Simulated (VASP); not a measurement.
Input of a VASP 6.6.1 run:

File INCAR:

```
SYSTEM = Cu3N
PREC = Accurate
ENCUT = 600
EDIFF = 1E-6
ISMEAR = -1
SIGMA = 0.05
LREAL = .FALSE.
LASPH = .TRUE.
NELM = 120
ALGO = Normal
ISIF = 2
LWAVE = .FALSE.
LCHARG = .FALSE.
GGA = PE
NBANDS = 27
GGA_COMPAT = .FALSE.
```

The input KPOINTS:

```
Automatic mesh
0
G
  5 5 5
  0 0 0
```

File POSCAR:

```
Cu3N
1.0
    3.7758684710      0.0000000000      0.0000000000
    0.0000000000      3.7758684710      0.0000000000
    0.0000000000      0.0000000000      3.7758684710
Cu N
3 1
Direct
    0.0000000000      0.0000000000      0.5000000000
    0.0000000000      0.5000000000      0.0000000000
    0.5000000000      0.0000000000      0.0000000000
    0.0000000000      0.0000000000      0.0000000000
```

Potentials or basis: VASP PAW PBE potentials, release 64 (Cu, N).

Command:

```bash
$ cat potpaw_PBE.64/Cu/POTCAR potpaw_PBE.64/N/POTCAR > POTCAR
$ mpirun -np 1 vasp_std > vasp.out
```

(1) Estimate the pressure.

(2) What does it give for the band gap on the k mesh?

Results:

(1) 5.7 GPa.

(2) 1.45 eV (least direct gap 1.78 eV).

Caveat: the cell stands under pressure; an odd mesh through Γ misses points on the zone boundary, where band edges can lie.

The PBE single point behind this (4 atoms in its input) took 27 s of wall time on one MPI rank of Intel Xeon 8259CL. The host was shared with other jobs.
